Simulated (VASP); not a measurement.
N, 4 atoms in the cell. The typed cell holds 4 atoms: a = 5.893 Å, b = 5.893 Å, c = 5.893 Å, α = 90.00°, β = 90.00°, γ = 90.00°. 

* Program: VASP 6.6.1
* Task: single point
* Functional: HSE06
* Potentials or basis: VASP PAW PBE potentials, release 64 (N)
* Cutoff: 520 eV
* k mesh: 4 × 4 × 4
* Occupations: gaussian, width 0.02 eV
* Spin: collinear spin, ferromagnetic start
* Starting moments: [3.24, 3.24, 3.24, 3.24] μB
* Dipole correction: no
* Grid for exact exchange (PRECFOCK): Normal
* Further INCAR settings: ALGO = Normal; EDIFF = 1e-06; NBANDS = 22
* Share of exact exchange: 0.25
* Screening parameter: 0.2079 1/Å

Potentials or basis: VASP PAW PBE potentials, release 64 (N).

The run is started by

```bash
$ cat potpaw_PBE.64/N/POTCAR > POTCAR
$ cp INCAR.step1 INCAR
$ mpirun -np 4 vasp_std > vasp.out
$ cp INCAR.step2 INCAR
$ mpirun -np 4 vasp_std > vasp.out
```

Hardware: 4 MPI ranks on Intel(R) Xeon(R) 6975P-C (Granite Rapids), on a shared host.

Question: Estimate the wall time of this run.

Answer: It took 14 min on 4 MPI ranks on Intel(R) Xeon(R) 6975P-C (Granite Rapids), on a shared host, peak memory 0.57 GiB a rank. Counts: k points 11.
